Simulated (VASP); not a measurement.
Write the native input for VASP 6.6.1 that does the following.

* Task: single point
* Functional: PBE
* Potentials or basis: VASP PAW PBE potentials, release 64 (Ga_d, Sb, As)
* Cutoff: 520 eV
* k mesh: 12 × 12 × 12
* Occupations: gaussian, width 0.1 eV
* Spin: no spin polarisation
* Dipole correction: no
* Further INCAR settings: ALGO = Normal; EDIFF = 1e-06; NBANDS = 36

The structure of Ga3SbAs2 lies in POSCAR:

```
Ga3SbAs2
1.0
   -2.0878419149      2.0878419149      8.8556892576
    2.0878419149     -2.0878419149      8.8556892576
    2.0878419149      2.0878419149     -8.8556892576
Ga Sb As
3 1 2
Direct
    0.8411613079      0.8411613079      0.0000000000
    0.5000000000      0.5000000000      0.0000000000
    0.1588386921      0.1588386921      0.0000000000
    0.2500000000      0.7500000000      0.5000000000
    0.5793807788      0.0793807788      0.5000000000
    0.9206192212      0.4206192212      0.5000000000
```

These files were run (other wordings do the same):

INCAR

```
SYSTEM = Ga3SbAs2
PREC = Accurate
ENCUT = 520
EDIFF = 1E-6
ISMEAR = 0
SIGMA = 0.1
LREAL = .False.
LASPH = .True.
NELM = 80
ALGO = Normal
ISIF = 2
LWAVE = .False.
LCHARG = .False.
GGA = PE
NBANDS = 36
```

KPOINTS

```
Automatic mesh
0
Gamma
  12 12 12
  0 0 0
```

Potentials or basis: VASP PAW PBE potentials, release 64 (Ga_d, Sb, As).

Run with:

```sh
$ cat potpaw_PBE.64/Ga_d/POTCAR potpaw_PBE.64/Sb/POTCAR potpaw_PBE.64/As/POTCAR > POTCAR
$ mpirun -np 1 vasp_std > vasp.out
```

It gave:

| Property | Result |
| --- | --- |
| Pressure | 0.1 GPa |
| Largest force | 0.004 eV/Å |
| Band gap on the k mesh | zero (filled and empty bands touch) |

Caveat: semilocal functionals underestimate gaps, and a narrow one can read as zero; spin-orbit coupling is left out, which moves the levels of the heavy elements.

Run time: 34 min on 1 thread of Intel(R) Xeon(R) 6975P-C (Granite Rapids), with other jobs on the host, peak memory 1.2 GiB.
